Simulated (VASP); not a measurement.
Runs of VASP 6.6.1 on Li. The structure is that of space group Fm-3m (No. 225), or close to it. The cells are those of the table. This isn't the form of Li at room conditions, which is bcc.

```csv
task,cell,gap on the mesh (eV),pressure (GPa)
relaxation of cell and atoms,"relaxed to 15 GPa from a = 2.567 Å, angles 60.0°, 1 atom",none,15.0
single point,"a = 2.567 Å, angles 60.0°, 1 atom",none,14.7
single point,"a = 2.788 Å, angles 60.0°, 1 atom",none,(a)
single point,"a = 2.892 Å, angles 60.0°, 1 atom",none,1.6
```

Alike in all rows: level LDA; potentials or basis VASP PAW LDA potentials, release 64 (Li_sv); no spin polarisation; k mesh 18 × 18 × 18; cutoff (eV) 750; smearing gaussian 0.1 eV.

Q: Fill in the values left out.

A: (a) 4.3.

Caveats: the cell stands under pressure (at least some runs); the cell is relaxed towards a set pressure, so the run minimises the enthalpy, not the energy (at least some runs).

A gap of «none» marks levels without a gap at the run's occupations.

Wall time of the runs: LDA single point (3 runs), 19 to 59 s each on one MPI rank of Intel Xeon (Emerald Rapids); LDA cell relaxation, 29 s on one MPI rank of Intel Xeon 8481C. Launch command: `mpirun -np 1 vasp_std > vasp.out`. This isn't a like-for-like benchmark. The hosts were shared with other jobs, which can slow a run.
